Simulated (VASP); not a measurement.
**VN: single point with PBE+U**

The system is VN.

```xyz
2
Lattice="0.0000 2.0625 2.0625 2.0625 0.0000 2.0625 2.0625 2.0625 0.0000" Properties=species:S:1:pos:R:3 pbc="T T T"
V     2.9596    3.1040    2.4915
N     5.0221    5.1665    4.5539
```

- Program: VASP 6.6.1
- Task: single point
- Functional: PBE
- Potentials or basis: VASP PAW PBE potentials, release 64 (V_sv, N)
- Cutoff: 600 eV
- k mesh: 6 × 6 × 6
- Occupations: gaussian, width 0.1 eV
- Spin: collinear spin, ferromagnetic start
- Starting moments: [0.3, 0.0] μB
- Hubbard terms: V d U = 4.2 eV, J = 0.33 eV

```
Pressure                                              : 34.0 GPa
Net moment                                            : 1.92 μB per cell
Site moments                                          : V +1.87; N -0.08 μB
Valence electrons inside the program's atomic spheres : V 11.64; N 3.80
```

Levels at points of the mesh, in eV from the Fermi level:
Spin up:
| k point | band 7 | band 8 | band 9 | band 10 | band 11 | band 12 | band 13 | band 14 |
| --- | --- | --- | --- | --- | --- | --- | --- | --- |
| (0.00, 0.00, 0.00) | -2.56 | -2.56 | -1.63 | -1.63 | -1.63 | 0.44 | 0.44 | 6.07 |
| (0.50, 0.00, 0.00) | -5.50 | -5.50 | -0.34 | -0.34 | 0.70 | 5.84 | 5.84 | 6.23 |
| (0.50, 0.50, 0.00) | -4.69 | -3.15 | -3.15 | 0.04 | 0.04 | 1.45 | 3.61 | 10.26 |
Spin down:
| k point | band 5 | band 6 | band 7 | band 8 | band 9 | band 10 | band 11 | band 12 |
| --- | --- | --- | --- | --- | --- | --- | --- | --- |
| (0.00, 0.00, 0.00) | -17.42 | -1.74 | -1.74 | -1.74 | 1.49 | 1.49 | 1.49 | 1.54 |
| (0.50, 0.00, 0.00) | -14.73 | -7.93 | -4.96 | -4.96 | 3.86 | 3.86 | 4.29 | 6.66 |
| (0.50, 0.50, 0.00) | -15.51 | -6.07 | -3.13 | -3.13 | -1.25 | 2.58 | 4.67 | 4.68 |

Eigenvalues of the final occupation matrices:
```csv
site,spin,trace,eigenvalues
site 1 d,1,2.50,0.28 0.28 0.65 0.65 0.65
site 1 d,2,0.64,0.07 0.07 0.07 0.22 0.22
```

It took 20 s on 1 thread of Intel Xeon 8259CL, on a shared host, peak memory 0.15 GiB.

Caveat: the k points lie up to 0.44 Å⁻¹ apart. The state reached can hang on the start; a lower one may exist.
